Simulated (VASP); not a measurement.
# LiSi16 (a cell with a defect) in VASP: single point with LDA

Aim: the single point of LiSi16 (a cell with a defect) with LDA.

Everything below comes from runs of VASP 6.6.1. Logs are shortened: lines on timing, memory, paths and dates and some standing lists are left out, and cuts for length are marked.

## (1) The cell of the first run

The cell holds a defect, 17 atoms: a = 7.679 Å, b = 7.679 Å, c = 7.679 Å, α = 60.00°, β = 60.00°, γ = 60.00°.

## (2) Single point, LDA, collinear spin, zero start

Contents of INCAR:

```
PREC     = Accurate       # precision mode
ENCUT    = 520            # plane-wave cutoff, eV
EDIFF    = 1E-7           # SCF threshold, eV
ISMEAR   = 0              # smearing method
SIGMA    = 0.05           # smearing width, eV
LREAL    = Auto         
LASPH    = True           # aspherical terms in the spheres
NELM     = 150            # most SCF steps
ALGO     = Normal         # electronic algorithm
ISIF     = 2              # what is computed and relaxed
LWAVE    = False          # write WAVECAR
LCHARG   = True           # write CHGCAR
ISPIN    = 2              # spin polarisation
MAGMOM   = 0 0 0 0 0 0 0 0 0 0 0 0 0 0 0 0 0 # initial moments
LORBIT   = 11             # projections on sites
GGA      = CA             # functional
LELF     = True           # ELF
LVHAR    = True         
NBANDS   = 52             # bands
```

Contents of KPOINTS:

```
regular mesh
0
Gamma
  2 2 2
```

Contents of POSCAR:

```
LiSi16
1.0
    0.0000000000      5.4300000000      5.4300000000
    5.4300000000      0.0000000000      5.4300000000
    5.4300000000      5.4300000000      0.0000000000
Si Li
16 1
Direct
    0.0079899632      0.0063046961     -0.0150967772
    0.1269773481      0.1400895028      0.1192756906
    0.0088751381      0.0058902394      0.5061388582
    0.1548165746      0.1169314917      0.6171801105
   -0.0198636280      0.5081264273      0.0083750460
    0.1259798343      0.6191142726      0.1193628913
    0.0079900552      0.4846546961      0.5065532228
    0.1269773481      0.6190272560      0.6403379374
    0.5009848066      0.0044395028     -0.0008048803
    0.6338220994      0.1251344383      0.1197850829
    0.5262015654     -0.0074649171      0.4927844383
    0.6348573665      0.1248155617      0.6250645488
    0.5000888582      0.4991978821     -0.0005527624
    0.6087721915      0.6313436464      0.1315930018
    0.5009847145      0.4989460405      0.5046887661
    0.6338222836      0.6195357274      0.6253836096
    0.0657036832      0.8130554328      0.3133038674
```

Potentials or basis: VASP PAW LDA potentials, release 64 (Si, Li_sv).

The run is started by

```bash
$ cat potpaw_LDA.64/Si/POTCAR potpaw_LDA.64/Li_sv/POTCAR > POTCAR
$ mpirun -np 1 vasp_std > vasp.out
```

OUTCAR:

```text
PREC = Accurate
   ENCUT = 520
   EDIFF = 1E-7
   ISMEAR = 0
   LREAL = Auto
   LASPH = True
   NELM = 150
   ISIF = 2
   ISPIN = 2
   LORBIT = 11
   GGA = CA

 ion  position               nearest neighbor table
   1  0.008  0.006  0.985-   4 2.31  17 2.34  10 2.35   2 2.43   6 2.43
   2  0.127  0.140  0.119-   5 2.31  17 2.34   9 2.35   3 2.43   1 2.43
   3  0.009  0.006  0.506-   4 2.31  17 2.34  12 2.35   8 2.43   2 2.43
   4  0.155  0.117  0.617-   1 2.31   7 2.31   3 2.31  11 2.33
   5  0.980  0.508  0.008-   6 2.31   2 2.31   8 2.31  14 2.33
   6  0.126  0.619  0.119-   5 2.31  17 2.34  13 2.35   7 2.43   1 2.43
   7  0.008  0.485  0.507-   4 2.31  17 2.34  16 2.35   8 2.43   6 2.43
   8  0.127  0.619  0.640-   5 2.31  17 2.34  15 2.35   3 2.43   7 2.43
   9  0.501  0.004  0.999-  14 2.34   2 2.35  10 2.35  12 2.35
  10  0.634  0.125  0.120-  11 2.34  13 2.35   9 2.35   1 2.35
  11  0.526  0.993  0.493-   4 2.33  16 2.34  10 2.34  12 2.34
  12  0.635  0.125  0.625-  11 2.34   3 2.35  15 2.35   9 2.35
  13  0.500  0.499  0.999-  14 2.34  10 2.35  16 2.35   6 2.35
  14  0.609  0.631  0.132-   5 2.33  13 2.34  15 2.34   9 2.34
  15  0.501  0.499  0.505-  14 2.34   8 2.35  16 2.35  12 2.35
  16  0.634  0.620  0.625-  11 2.34  13 2.35  15 2.35   7 2.35
  17  0.066  0.813  0.313-   1 2.34   7 2.34   3 2.34   8 2.34   2 2.34   6 2.34

  LATTYP: Found a face centered cubic cell.
 ALAT       =    10.8600000000

  Lattice vectors:

 A1 = (   0.0000000000,   5.4300000000,   5.4300000000)
 A2 = (   5.4300000000,   0.0000000000,   5.4300000000)
 A3 = (   5.4300000000,   5.4300000000,   0.0000000000)

Analysis of symmetry for initial positions (statically):
=====================================================================
 Subroutine PRICEL returns:
 Original cell was already a primitive cell.

 Routine SETGRP: Setting up the symmetry group for a
 face centered cubic supercell.

 Subroutine GETGRP returns: Found  2 space group operations
 (whereof  1 operations were pure point group operations)
 out of a pool of 48 trial point group operations.

The static configuration has the point symmetry C_1 .
 The point group associated with its full space group is C_1h.

Analysis of symmetry for dynamics (positions and initial velocities):
=====================================================================
 Subroutine PRICEL returns:
 Original cell was already a primitive cell.

 Routine SETGRP: Setting up the symmetry group for a
 face centered cubic supercell.

 Subroutine GETGRP returns: Found  2 space group operations
 (whereof  1 operations were pure point group operations)
 out of a pool of 48 trial point group operations.

The dynamic configuration has the point symmetry C_1 .
 The point group associated with its full space group is C_1h.

Analysis of structural, dynamic, and magnetic symmetry:
=====================================================================
 Subroutine PRICEL returns:
 Original cell was already a primitive cell.

 Routine SETGRP: Setting up the symmetry group for a
 face centered cubic supercell.

 Subroutine GETGRP returns: Found  2 space group operations
 (whereof  1 operations were pure point group operations)
 out of a pool of 48 trial point group operations.

The overall configuration has the point symmetry C_1 .
 The point group associated with its full space group is C_1h.

 Subroutine INISYM returns: Found  2 space group operations
 (whereof  1 operations are pure point group operations),
 and found     1 'primitive' translations

----------------------------------------------------------------------------------------

                                     Primitive cell

  volume of cell :     320.2060

  direct lattice vectors                    reciprocal lattice vectors
     0.000000000  5.430000000  5.430000000    -0.092081031  0.092081031  0.092081031
     5.430000000  0.000000000  5.430000000     0.092081031 -0.092081031  0.092081031
     5.430000000  5.430000000  0.000000000     0.092081031  0.092081031 -0.092081031

  length of vectors
     7.679179644  7.679179644  7.679179644     0.159489025  0.159489025  0.159489025

  position of ions in fractional coordinates (direct lattice)
[... 76 lines left out ...]
   dimension x,y,z NGXF=   120 NGYF=  120 NGZF=  120
   ions per type =              16   1
   NGX,Y,Z   is equivalent  to a cutoff of  12.99, 12.99, 12.99 a.u.
   NGXF,Y,Z  is equivalent  to a cutoff of  25.98, 25.98, 25.98 a.u.
 SYSTEM =  unknown system
   PREC   = accura    normal or accurate (medium, high low for compatibility)
   ISTART =      0    job   : 0-new  1-cont  2-samecut
   ICHARG =      2    charge: 1-file 2-atom 10-const
   ISPIN  =      2    spin polarized calculation?
   LNONCOLLINEAR =      F non collinear calculations
   LSORBIT =      F    spin-orbit coupling
   LASPH  =      T    aspherical Exc in radial PAW
   ENCUT  =  520.0 eV  38.22 Ry    6.18 a.u.  14.28 14.28 14.28*2*pi/ulx,y,z
   NELM   =    150;   NELMIN=  2; NELMDL= -5     # of ELM steps
   EDIFF  = 0.1E-06   stopping-criterion for ELM
   LREAL  =      T    real-space projection
   EDIFFG = 0.1E-05   stopping-criterion for IOM
   NSW    =      0    number of steps for IOM
   IBRION =     -1    ionic relax: 0-MD 1-quasi-New 2-CG
   NFREE  =      0    steps in history (QN), initial steepest desc. (CG)
   ISIF   =      2    stress and relaxation
   ISYM   =      2    0-nonsym 1-usesym 2-fastsym
   POTIM  = 0.5000    time-step for ionic-motion
   TEBEG  =    0.0;   TEEND  =   0.0 temperature during run
   PSTRESS=    0.0 pullay stress
   NELECT =      67.0000    total number of electrons
   NUPDOWN=      -1.0000    fix difference up-down
   EMIN   =  10.00;   EMAX   =-10.00  energy-range for DOS
   EFERMI =   0.00;   METHOD = LEGACY
   ISMEAR =     0;   SIGMA  =   0.05  broadening in eV -4-tet -1-fermi 0-gaus
   EFERMI_NEDOS =   21; number of points for ismear=-14 and -15
   IALGO  =     38    algorithm
   IMIX   =      4    mixing-type and parameters
     AMIX     =   0.40;   BMIX     =  1.00
     AMIX_MAG =   1.60;   BMIX_MAG =  1.00
  volume/ion in A,a.u.               =      18.84       127.11
  Fermi-wavevector in a.u.,A,eV,Ry     =   0.971904  1.836632 12.852022  0.944597
  Thomas-Fermi vector in A             =   2.102159
   LORBIT       =     11    0 simple, 1 ext, 2 COOP (PROOUT), +10 PAW based schemes
   GGA     = CA    functional components
   LHFCALC =     F    Hartree Fock is set to
   AEXX    =    0.0000 exact exchange contribution
   IVDW    =     0    specifies the selected vdW correction
   LEPSILON=     F    determine dielectric tensor
   LRPA    =     F    only Hartree local field effects (RPA)
 spin polarized calculation
 Gauss-broadening in eV      SIGMA  =   0.05
  energy-cutoff  :      520.00
  volume of cell :      320.21
 maximum number of plane-waves:      8646
 NGX is ok and might be reduce to    60

 number of electron      67.0000001 magnetization      -0.0000029

 number of electron      67.0000001 magnetization       0.0000017

 Free energy of the ion-electron system (eV)
  ---------------------------------------------------
  ext. energy  EPLUGINS =         0.00000000
  ---------------------------------------------------
  free energy    TOTEN  =       -95.40058199 eV

  energy without entropy =      -95.39304729  energy(sigma->0) =      -95.39681464

 E-fermi :   6.5335     XC(G=0):  -9.7133

 val. band max:        6.5316510476   @ k =   0.0000   0.0000   0.0000
 cond. band min:       6.5335503213   @ k =   0.0000   0.0000   0.0000
 fundamental gap:      0.0018992737
 Fermi energy:         6.5335209068

 spin component 1

 k-point     1 :       0.0000    0.0000    0.0000
  band No.  band energies     occupation
      1     -39.3748      1.00000
      2      -6.0107      1.00000
      3      -3.7776      1.00000
      4      -3.6928      1.00000
      5      -3.6918      1.00000
      6      -3.6543      1.00000
[... 277 lines left out ...]
     44      10.0993      0.00000
     45      10.1391      0.00000
 Fermi energy:         6.5335209068

 spin component 2

 k-point     1 :       0.0000    0.0000    0.0000
  band No.  band energies     occupation
      1     -39.3748      1.00000
      2      -6.0107      1.00000
      3      -3.7776      1.00000
      4      -3.6928      1.00000
      5      -3.6918      1.00000
      6      -3.6543      1.00000
[... 277 lines left out ...]
     44      10.0993      0.00000
     45      10.1391      0.00000
 [bands above 45 left out]

------------------------ aborting loop because EDIFF is reached ----------------------------------------

  FORCE on cell =-STRESS in cart. coord.  units (eV):
  Direction    XX          YY          ZZ          XY          YZ          ZX
  --------------------------------------------------------------------------------------
  -------------------------------------------------------------------------------------
  Total        1.2324857      1.2132393      1.2132393      0.8227324     -0.8449871      0.8227324
  in kB        6.1668441      6.0705434      6.0705434      4.1166098     -4.2279630      4.1166098
  external PRESSURE =       6.1026436 kB  Pullay stress =       0.0000000 kB

 VOLUME and BASIS-vectors are now :
 -----------------------------------------------------------------------------
  energy-cutoff  :      520.00
  volume of cell :      320.21
      direct lattice vectors                 reciprocal lattice vectors
     0.000000000  5.430000000  5.430000000    -0.092081031  0.092081031  0.092081031
     5.430000000  0.000000000  5.430000000     0.092081031 -0.092081031  0.092081031
     5.430000000  5.430000000  0.000000000     0.092081031  0.092081031 -0.092081031

 POSITION                                       TOTAL-FORCE (eV/Angst)
 -----------------------------------------------------------------------------------
      5.38226      5.39141      0.07762        -0.007336      0.002802     -0.006955
      1.40835      1.33715      1.45017         0.002575     -0.016168      0.006664
      2.78032      2.79653      0.08018         0.010130      0.007851      0.007851
      3.98623      4.19194      1.47559        -0.015894     -0.003757     -0.003757
      2.80460      5.36762      8.08127        -0.014283     -0.005444     -0.005444
      4.00993      1.33221      4.04586         0.006342      0.008670      0.008670
[... 9 lines left out ...]
      6.75991      6.83749      6.80573        -0.003779      0.005421      0.002676
      6.11613      2.05801      4.77166         0.010003     -0.012325     -0.012325
 -----------------------------------------------------------------------------------
    total drift:                                0.004072      0.000525      0.002777

  FREE ENERGIE OF THE ION-ELECTRON SYSTEM (eV)
  ---------------------------------------------------
  free  energy   TOTEN  =       -95.4005819885 eV

  energy  without entropy=      -95.3930472885  energy(sigma->0) =      -95.39681464

 total charge

# of ion       s       p       d       tot
------------------------------------------
    1        0.753   0.958   0.000   1.711
    2        0.753   0.958   0.000   1.711
    3        0.753   0.959   0.000   1.711
    4        0.747   0.973   0.000   1.720
    5        0.747   0.973   0.000   1.720
    6        0.753   0.958   0.000   1.711
[... 9 lines left out ...]
   16        0.747   0.960   0.000   1.707
   17        2.044   0.140   0.000   2.184
--------------------------------------------------
tot         14.027  15.531   0.000  29.558

 magnetization (x)

# of ion       s       p       d       tot
------------------------------------------
    1        0.000   0.000   0.000   0.000
    2        0.000   0.000   0.000   0.000
    3       -0.000  -0.000   0.000  -0.000
    4       -0.000  -0.000   0.000  -0.000
    5        0.000   0.000   0.000   0.000
    6       -0.000  -0.000   0.000  -0.000
[... 9 lines left out ...]
   16       -0.000  -0.000   0.000  -0.000
   17        0.000  -0.000   0.000  -0.000
--------------------------------------------------
tot          0.000  -0.000   0.000  -0.000
```

Run time: 5.1 min. Hardware: 1 thread of Oxide Virtual Turin-like, shared host; peak memory 0.42 GiB.

What came out:

* Free energy: -95.4006 eV
* Largest force: 0.020 eV/Å
* Net moment: 0.00 μB per cell
* Valence electrons inside the program's atomic spheres: Si 1.71, 1.72 (each value once); Li 2.18

Forces on the atoms (eV/Å):
```
Si  -0.007  0.003 -0.007
Si   0.003 -0.016  0.007
Si   0.010  0.008  0.008
Si  -0.016 -0.004 -0.004
Si  -0.014 -0.005 -0.005
Si   0.006  0.009  0.009
Si  -0.007 -0.007  0.003
Si   0.003  0.007 -0.016
Si  -0.001  0.006  0.001
Si  -0.004  0.003  0.005
Si   0.003  0.009  0.009
Si   0.003 -0.006 -0.006
Si   0.000  0.001  0.001
Si   0.016  0.000  0.000
Si  -0.001  0.001  0.006
Si  -0.004  0.005  0.003
Li   0.010 -0.012 -0.012
```

Levels at points of the mesh, in eV from the Fermi level:
Spin up:
| k point | band 30 | band 31 | band 32 | band 33 | band 34 | band 35 | band 36 | band 37 |
| --- | --- | --- | --- | --- | --- | --- | --- | --- |
| (0.00, 0.00, 0.00) | -1.62 | -0.62 | -0.58 | -0.58 | -0.45 | -0.08 | -0.08 | 0.00 |
| (0.50, 0.00, 0.00) | -1.38 | -1.38 | -1.32 | -1.32 | 0.59 | 0.59 | 0.62 | 0.96 |
| (0.00, 0.50, 0.00) | -1.41 | -1.41 | -1.37 | -1.32 | 0.35 | 0.58 | 0.75 | 0.77 |
| (0.50, 0.50, 0.50) | -1.42 | -1.40 | -1.37 | -1.32 | 0.35 | 0.58 | 0.75 | 0.77 |
| (0.50, 0.50, 0.00) | -2.01 | -1.99 | -1.92 | -1.86 | 0.26 | 0.43 | 1.50 | 1.59 |
| (0.00, 0.50, 0.50) | -2.01 | -1.99 | -1.92 | -1.86 | 0.26 | 0.43 | 1.50 | 1.59 |
Spin down:
| k point | band 30 | band 31 | band 32 | band 33 | band 34 | band 35 | band 36 | band 37 |
| --- | --- | --- | --- | --- | --- | --- | --- | --- |
| (0.00, 0.00, 0.00) | -1.62 | -0.62 | -0.58 | -0.58 | -0.45 | -0.08 | -0.08 | 0.00 |
| (0.50, 0.00, 0.00) | -1.38 | -1.38 | -1.32 | -1.32 | 0.59 | 0.59 | 0.62 | 0.96 |
| (0.00, 0.50, 0.00) | -1.41 | -1.41 | -1.37 | -1.32 | 0.35 | 0.58 | 0.75 | 0.77 |
| (0.50, 0.50, 0.50) | -1.42 | -1.40 | -1.37 | -1.32 | 0.35 | 0.58 | 0.75 | 0.77 |
| (0.50, 0.50, 0.00) | -2.01 | -1.99 | -1.92 | -1.86 | 0.26 | 0.43 | 1.50 | 1.59 |
| (0.00, 0.50, 0.50) | -2.01 | -1.99 | -1.92 | -1.86 | 0.26 | 0.43 | 1.50 | 1.59 |

Caveat: the k points lie up to 0.50 Å⁻¹ apart; the cutoff is under 1.25 times the usual one of these potentials, so pressure, stress and relaxed cells hold a basis-set (Pulay) error; no moment was typed at the start, so none could form.
